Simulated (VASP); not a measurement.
CdF2, a slab with vacuum:

```
CELL_PARAMETERS angstrom
3.28409 0.00000 0.00000
-1.64205 2.84411 0.00000
0.00000 0.00000 28.58683
ATOMIC_POSITIONS crystal
Cd 0.33333 0.66667 0.31483
F 0.66667 0.33333 0.35802
F 0.66667 0.33333 0.27164
```

Base run:

* Program: VASP 6.6.1
* Functional: PBE
* Potentials or basis: VASP PAW PBE potentials, release 64 (Cd, F)
* Cutoff: 520 eV
* k mesh: 12 × 12 × 1
* Occupations: fermi-dirac, width 0.02 eV
* Spin: no spin polarisation

Its results: band gap on the k mesh 3.06 eV (least direct gap 3.49 eV); largest force 0.472 eV/Å.

Problem. The run is repeated on the same cell with these changes: functional from PBE to r2SCAN; further incar settings from ALGO = Normal; EDIFF = 1e-07; NBANDS = 20 to ALGO = Normal; EDIFF = 1e-06; NBANDS = 20. What comes out?

Solution. Band gap on the k mesh 3.63 eV (least direct gap 4.06 eV); largest force 0.129 eV/Å.

Caveats: the PAW data sets were made with another functional, which shifts forces and pressure a little (at least some runs).

A k mesh can miss the band edges.

Wall time of the runs with 3 atoms in the input: PBE single point, 2.3 min; r2SCAN single point, 17 min. They ran on one MPI rank of virtual AMD Turin. Launch command: `mpirun -np 1 vasp_std > vasp.out`. The times give a sense of scale, and aren't a controlled comparison. The hosts were shared, so the times are rough.
